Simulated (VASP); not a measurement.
Input of a VASP 6.6.1 run:

File INCAR:

```
PREC = Accurate ; ENCUT = 520
EDIFF = 1E-7 ; ISMEAR = -1
SIGMA = 0.05 ; LREAL = F
LASPH = T ; NELM = 100
ALGO = Normal ; ISIF = 2
LWAVE = F ; LCHARG = F
GGA = PE ; NBANDS = 44
```

KPOINTS

```
regular mesh
0
Gamma
  3 3 3
```

File POSCAR:

```
CdN
1.0
    6.1796560000     -1.2239330000      0.2966760000
   -0.6200900000      6.3403120000     -0.5691900000
   -0.3116730000     -0.9794660000      4.6465690000
N Cd
4 4
Direct
    0.2770647085      0.6430518836      0.2876301314
    0.3253329946      0.3016048118      0.1880042998
    0.2426471626      0.0884793598      0.7501382154
    0.7504082556      0.0621067015      0.5531314382
    0.5466655811      0.9325215207      0.9814259438
    0.5774215036      0.4077457677      0.7059552352
    0.8582018424      0.4680123180      0.2206075152
    0.1213873129      0.4323082213      0.7129518176
```

Potentials or basis: VASP PAW PBE potentials, release 64 (N, Cd).

Launch:

```sh
$ cat potpaw_PBE.64/N/POTCAR potpaw_PBE.64/Cd/POTCAR > POTCAR
$ mpirun -np 1 vasp_std > vasp.out
```

(1) Estimate the pressure.

(2) What does it give for the band gap on the k mesh?

Results:

(1) -12.2 GPa.

(2) 0.01 eV (least direct gap 0.17 eV).

Caveat: the k points lie up to 0.46 Å⁻¹ apart; the smearing spreads over this small gap.

Run time: the PBE single point behind this (8 atoms in its input) took 77 s on one MPI rank of Intel Xeon 6975P-C (Granite Rapids). The host was shared, so the time is rough.
